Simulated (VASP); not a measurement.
# PdSO in VASP: settings compared

PdSO is run at these levels: PBE, HSE06; tasks: relaxation of cell and atoms, single point.

All numbers are computed with VASP 6.6.1; they aren't measurements. Logs are shortened: lines on timing, memory, paths and dates and some standing lists are left out, and cuts for length are marked.

### Step 1. The cell of the first run

The cell holds a slab with vacuum, 3 atoms: a = 3.300 Å, b = 3.300 Å, c = 18.000 Å, α = 90.00°, β = 90.00°, γ = 120.00°.

### Step 2. Relaxation of cell and atoms, PBE

The input, INCAR:

```
SYSTEM = PdSO
PREC     = Accurate       ! precision mode
ENCUT    = 600            ! plane-wave cutoff, eV
EDIFF    = 1E-7           ! SCF threshold, eV
ISMEAR   = -1             ! smearing method
SIGMA    = 0.02           ! smearing width, eV
LREAL    = .False.        ! projectors in reciprocal space
LASPH    = .True.         ! aspherical terms in the spheres
NELM     = 60             ! most SCF steps
ALGO     = Normal         ! electronic algorithm
ISIF     = 3              ! what is computed and relaxed
LWAVE    = .False.        ! write WAVECAR
LCHARG   = .False.        ! write CHGCAR
LDIPOL   = .True.       
IDIPOL   = 3            
DIPOL    = 0.5 0.5 0.500
GGA      = PE             ! functional
IBRION   = 2              ! ionic algorithm
NSW      = 80             ! ionic steps
EDIFFG   = -0.005         ! ionic threshold
```

The input, KPOINTS:

```
Automatic mesh
0
Gamma
  12 12 1
  0 0 0
```

The input, POSCAR:

```
PdSO
1.0
    3.3002887400      0.0000000000      0.0000000000
   -1.6501443700      2.8581338887      0.0000000000
    0.0000000000      0.0000000000     18.0000000000
Pd O S
1 1 1
Direct
    0.0000000000      0.0000000000      0.5000000000
    0.3333333333      0.6666666667      0.5745018233
    0.6666666667      0.3333333333      0.4254981767
```

Potentials or basis: VASP PAW PBE potentials, release 64 (Pd, O, S).

Started as:

```
cat potpaw_PBE.64/Pd/POTCAR potpaw_PBE.64/O/POTCAR potpaw_PBE.64/S/POTCAR > POTCAR
mpirun -np 1 vasp_std > vasp.out
```

OUTCAR:

```text
SYSTEM = PdSO
   PREC = Accurate
   ENCUT = 600
   EDIFF = 1E-7
   ISMEAR = -1
   LREAL = .False.
   LASPH = .True.
   NELM = 60
   ISIF = 3
   GGA = PE
   IBRION = 2
   NSW = 80
   EDIFFG = -0.005

 ion  position               nearest neighbor table
   1  0.000  0.000  0.500-   2 2.33   3 2.33   3 2.33   2 2.33   3 2.33   2 2.33
   2  0.333  0.667  0.575-   1 2.33   1 2.33   1 2.33
   3  0.667  0.333  0.425-   1 2.33   1 2.33   1 2.33

  LATTYP: Found a hexagonal cell.
 ALAT       =     3.3002887400
 C/A-ratio  =     5.4540682401

  Lattice vectors:

 A1 = (   3.3002887400,   0.0000000000,   0.0000000000)
 A2 = (  -1.6501443700,   2.8581338887,   0.0000000000)
 A3 = (   0.0000000000,   0.0000000000,  18.0000000000)

Analysis of symmetry for initial positions (statically):
=====================================================================
 Subroutine PRICEL returns:
 Original cell was already a primitive cell.

 Routine SETGRP: Setting up the symmetry group for a
 hexagonal supercell.

 Subroutine GETGRP returns: Found  6 space group operations
 (whereof  6 operations were pure point group operations)
 out of a pool of 24 trial point group operations.

The static configuration has the point symmetry C_3v.

Analysis of symmetry for dynamics (positions and initial velocities):
=====================================================================
 Subroutine PRICEL returns:
 Original cell was already a primitive cell.

 Routine SETGRP: Setting up the symmetry group for a
 hexagonal supercell.

 Subroutine GETGRP returns: Found  6 space group operations
 (whereof  6 operations were pure point group operations)
 out of a pool of 24 trial point group operations.

The dynamic configuration has the point symmetry C_3v.

 Subroutine INISYM returns: Found  6 space group operations
 (whereof  6 operations are pure point group operations),
 and found     1 'primitive' translations

----------------------------------------------------------------------------------------

                                     Primitive cell

  volume of cell :     169.7880

  direct lattice vectors                    reciprocal lattice vectors
     3.300288740  0.000000000  0.000000000     0.303003791  0.174939320  0.000000000
    -1.650144370  2.858133889  0.000000000     0.000000000  0.349878641  0.000000000
     0.000000000  0.000000000 18.000000000     0.000000000  0.000000000  0.055555556

  length of vectors
     3.300288740  3.300288740 18.000000000     0.349878641  0.349878641  0.055555556

  position of ions in fractional coordinates (direct lattice)
     0.000000000  0.000000000  0.500000000
     0.333333333  0.666666667  0.574501823
     0.666666667  0.333333333  0.425498177

  ion indices of the primitive-cell ions
   primitive index   ion index
                 1           1
                 2           2
                 3           3

----------------------------------------------------------------------------------------

 KPOINTS: Automatic mesh

Automatic generation of k-mesh.
 Grid dimensions read from file:
 generate k-points for:   12   12    1

 Generating k-lattice:

  Cartesian coordinates                     Fractional coordinates (reciprocal lattice)
     0.025250316  0.014578277  0.000000000     0.083333333  0.000000000  0.000000000
     0.000000000  0.029156553  0.000000000     0.000000000  0.083333333  0.000000000
     0.000000000  0.000000000  0.055555556     0.000000000  0.000000000  1.000000000

  Length of vectors
     0.029156553  0.029156553  0.055555556

  Shift w.r.t. Gamma in fractional coordinates (k-lattice)
     0.000000000  0.000000000  0.000000000

 Subroutine IBZKPT returns following result:
 ===========================================

 Found     19 irreducible k-points:

 Following reciprocal coordinates:
            Coordinates               Weight
  0.000000  0.000000  0.000000      1.000000
  0.083333 -0.000000  0.000000      6.000000
  0.166667 -0.000000  0.000000      6.000000
  0.250000 -0.000000  0.000000      6.000000
  0.333333 -0.000000  0.000000      6.000000
  0.416667 -0.000000  0.000000      6.000000
[... 11 lines left out ...]
  0.333333  0.250000  0.000000     12.000000
  0.333333  0.333333  0.000000      2.000000
   k-points           NKPTS =     19   k-points in BZ     NKDIM =     19   number of bands    NBANDS=     15
   number of dos      NEDOS =    301   number of ions     NIONS =      3
   total plane-waves  NPLWV = 112896
   dimension x,y,z NGX =    28 NGY =   28 NGZ =  144
   dimension x,y,z NGXF=    56 NGYF=   56 NGZF=  288
   ions per type =               1   1   1
   NGX,Y,Z   is equivalent  to a cutoff of  14.10, 14.10, 13.30 a.u.
   NGXF,Y,Z  is equivalent  to a cutoff of  28.21, 28.21, 26.60 a.u.
 SYSTEM =  PdSO
   PREC   = accura    normal or accurate (medium, high low for compatibility)
   ISTART =      0    job   : 0-new  1-cont  2-samecut
   ICHARG =      2    charge: 1-file 2-atom 10-const
   ISPIN  =      1    spin polarized calculation?
   LNONCOLLINEAR =      F non collinear calculations
   LSORBIT =      F    spin-orbit coupling
   LASPH  =      T    aspherical Exc in radial PAW
   ENCUT  =  600.0 eV  44.10 Ry    6.64 a.u.   6.59  6.59 35.95*2*pi/ulx,y,z
   NELM   =     60;   NELMIN=  2; NELMDL= -5     # of ELM steps
   EDIFF  = 0.1E-06   stopping-criterion for ELM
   LREAL  =      F    real-space projection
   EDIFFG = -.5E-02   stopping-criterion for IOM
   NSW    =     80    number of steps for IOM
   IBRION =      2    ionic relax: 0-MD 1-quasi-New 2-CG
   NFREE  =      1    steps in history (QN), initial steepest desc. (CG)
   ISIF   =      3    stress and relaxation
   ISYM   =      2    0-nonsym 1-usesym 2-fastsym
   POTIM  = 0.5000    time-step for ionic-motion
   TEBEG  =    0.0;   TEEND  =   0.0 temperature during run
   PSTRESS=    0.0 pullay stress
   NELECT =      22.0000    total number of electrons
   NUPDOWN=      -1.0000    fix difference up-down
   EMIN   =  10.00;   EMAX   =-10.00  energy-range for DOS
   EFERMI =   0.00;   METHOD = LEGACY
   ISMEAR =    -1;   SIGMA  =   0.02  broadening in eV -4-tet -1-fermi 0-gaus
   EFERMI_NEDOS =   21; number of points for ismear=-14 and -15
   IALGO  =     38    algorithm
   IMIX   =      4    mixing-type and parameters
     AMIX     =   0.40;   BMIX     =  1.00
     AMIX_MAG =   1.60;   BMIX_MAG =  1.00
  volume/ion in A,a.u.               =      56.60       381.93
  Fermi-wavevector in a.u.,A,eV,Ry     =   0.828413  1.565473  9.337236  0.686268
  Thomas-Fermi vector in A             =   1.940784
   LORBIT       =      0    0 simple, 1 ext, 2 COOP (PROOUT), +10 PAW based schemes
   GGA     = PE    functional components
   LHFCALC =     F    Hartree Fock is set to
   AEXX    =    0.0000 exact exchange contribution
   IVDW    =     0    specifies the selected vdW correction
   LEPSILON=     F    determine dielectric tensor
   LRPA    =     F    only Hartree local field effects (RPA)
 conjugate gradient relaxation of ions
 non-spin polarized calculation
  energy-cutoff  :      600.00
  volume of cell :      169.79
 maximum number of plane-waves:      5721
 NGX is ok and might be reduce to    28
   NGX = 13   NGY = 13   NGZ = 71

--------------------------------------- Ionic step        1  -------------------------------------------

 number of electron      21.9999999 magnetization

 dipolmoment           0.000000      0.000000      0.155177 electrons x Angstroem

 Free energy of the ion-electron system (eV)
  ---------------------------------------------------
  ext. energy  EPLUGINS =         0.00000000
  ---------------------------------------------------
  free energy    TOTEN  =       -14.20194085 eV

  energy without entropy =      -14.20194085  energy(sigma->0) =      -14.20194085

------------------------ aborting loop because EDIFF is reached ----------------------------------------

  FORCE on cell =-STRESS in cart. coord.  units (eV):
  Direction    XX          YY          ZZ          XY          YZ          ZX
  --------------------------------------------------------------------------------------
  -------------------------------------------------------------------------------------
  Total       -2.2221449     -2.2221449     -5.0364155      0.0000000      0.0000000      0.0000000
  in kB      -20.9689148    -20.9689148    -47.5253282      0.0000000      0.0000000      0.0000000
  external PRESSURE =     -29.8210526 kB  Pullay stress =       0.0000000 kB
[... 92 lines left out ...]
  FREE ENERGIE OF THE ION-ELECTRON SYSTEM (eV)
  ---------------------------------------------------
  free  energy   TOTEN  =       -14.7368054419 eV

  energy  without entropy=      -14.7368054419  energy(sigma->0) =      -14.73680544

 dipolmoment          -0.000000      0.000000      0.115713 electrons x Angstroem

[... ionic steps 4 to 53 ...]

--------------------------------------- Ionic step       54  -------------------------------------------

 number of electron      21.9999997 magnetization

------------------------ aborting loop because EDIFF is reached ----------------------------------------
[... 69 lines left out ...]
--------------------------------------- Ionic step       56  -------------------------------------------

 number of electron      21.9999997 magnetization

 dipolmoment          -0.000000     -0.000000      0.115764 electrons x Angstroem

 Free energy of the ion-electron system (eV)
  ---------------------------------------------------
  ext. energy  EPLUGINS =         0.00000000
  ---------------------------------------------------
  free energy    TOTEN  =       -14.83558724 eV

  energy without entropy =      -14.83558724  energy(sigma->0) =      -14.83558724

 E-fermi :  -2.5128     XC(G=0):  -4.2961

 val. band max:       -2.9794907089   @ k =   0.1667   0.0833   0.0000
 cond. band min:      -2.1095579486   @ k =   0.3333   0.3333   0.0000
 fundamental gap:      0.8699327602
 Fermi energy:        -2.5128389646

 k-point     1 :       0.0000    0.0000    0.0000
  band No.  band energies     occupation
      1     -19.8619      2.00000
      2     -16.2981      2.00000
      3      -8.5041      2.00000
      4      -8.5041      2.00000
      5      -8.1498      2.00000
      6      -5.8581      2.00000
      7      -5.8581      2.00000
      8      -4.3207      2.00000
      9      -3.5343      2.00000
     10      -3.5343      2.00000
     11      -3.2483      2.00000
     12      -0.2720      0.00000
     13      -0.2720      0.00000
     14       2.2010      0.00000
[... 313 lines left out ...]
      4      -7.5049      2.00000
      5      -7.4124      2.00000
      6      -6.7075      2.00000
      7      -6.2777      2.00000
      8      -5.7504      2.00000
      9      -4.6144      2.00000
     10      -4.1471      2.00000
     11      -3.4970      2.00000
     12      -2.1096      0.00000
     13      -0.6494      0.00000
     14       5.3776      0.00000
     15       5.9158      0.00000

------------------------ aborting loop because EDIFF is reached ----------------------------------------

 vacuum level on the upper side and lower side of the slab       (xc-potential included)         1.052        -1.072

  FORCE on cell =-STRESS in cart. coord.  units (eV):
  Direction    XX          YY          ZZ          XY          YZ          ZX
  --------------------------------------------------------------------------------------
  -------------------------------------------------------------------------------------
  Total       -0.0002559     -0.0002559     -0.0029814      0.0000000      0.0000000     -0.0000000
  in kB       -0.0030328     -0.0030328     -0.0353326      0.0000000      0.0000000     -0.0000000
  external PRESSURE =      -0.0137994 kB  Pullay stress =       0.0000000 kB
[... 18 lines left out ...]
  FREE ENERGIE OF THE ION-ELECTRON SYSTEM (eV)
  ---------------------------------------------------
  free  energy   TOTEN  =       -14.8355872373 eV

  energy  without entropy=      -14.8355872373  energy(sigma->0) =      -14.83558724

 reached required accuracy - stopping structural energy minimisation

 vacuum level on the upper side and lower side of the slab         4.970         2.725
```

Wall time 33 min (1 thread of AMD EPYC 9R45 (Zen 5), shared host); peak memory 0.38 GiB.

Results:

| Quantity | Value |
| --- | --- |
| Free energy | -14.8356 eV |
| Relaxed cell | a = 3.328 Å, b = 3.328 Å, c = 14.097 Å, α = 90.00°, β = 90.00°, γ = 120.00° |
| Space group after relaxing (to 0.1 Å) | P3m1 (No. 156) |
| Energy gained by relaxing | 211.2 meV/atom |
| Ionic steps | 56 |
| Largest force after relaxing | 0.005 eV/Å |
| Band gap on the k mesh | 0.87 eV (least direct gap 1.32 eV) |

Forces in eV/Å, atoms in the order of the input:
```
Pd   0.000  0.000  0.005
O    0.000  0.000  0.000
S    0.000  0.000 -0.005
```

The path:
```
step  energy change (eV)  largest force (eV/Å)  pressure (GPa)  volume (Å³)
   1              0.0000                2.9615           -2.98       169.79
   3             -0.5349                0.9354            1.41       150.25
   5             -0.5971                0.4857            0.01       154.35
   7             -0.6283                0.1211           -0.21       156.35
   9             -0.6285                0.1244            0.29       154.85
  11             -0.6296                0.0372           -0.01       155.71
  13             -0.6296                0.0075            0.00       155.70
  15             -0.6296                0.0083           -0.05       155.77
  17             -0.6296                0.0031           -0.03       155.72
  19             -0.6297                0.0201           -0.01       155.53
  21             -0.6297                0.0236            0.01       155.25
  23             -0.6298                0.0250           -0.02       155.07
  25             -0.6298                0.0425           -0.05       154.88
  27             -0.6299                0.0407           -0.05       154.75
  29             -0.6300                0.0327           -0.05       154.17
  31             -0.6304                0.0314           -0.05       151.87
  33             -0.6304                0.0441           -0.04       150.91
  35             -0.6308                0.0217            0.10       148.53
  37             -0.6313                0.0094            0.08       147.07
  39             -0.6325                0.1040            0.03       140.49
  41             -0.6330                0.0558           -0.03       138.93
  43             -0.6332                0.0051           -0.10       137.04
  45             -0.6333                0.0287           -0.01       137.08
  47             -0.6333                0.0369            0.00       136.90
  49             -0.6335                0.0361            0.02       136.22
  51             -0.6336                0.0074            0.03       135.13
  53             -0.6336                0.0088           -0.01       135.20
  55             -0.6336                0.0034           -0.01       135.19
  56             -0.6336                0.0047            0.00       135.19
```

Final structure:
```
Pd O S
1.0
     3.32771    0.00000    0.00000
    -1.66386    2.88188    0.00000
     0.00000    0.00000   14.09699
Pd O S
1 1 1
Direct
  0.00000 0.00000 0.50667
  0.33333 0.66667 0.57519
  0.66667 0.33333 0.41814
```

Caveat: the volume moved by over 15 % at a fixed basis, so the end points are rough; the relaxation moved the vacuum too, so the length across it says nothing of the material.

(Part 1 of 2 ends here.)
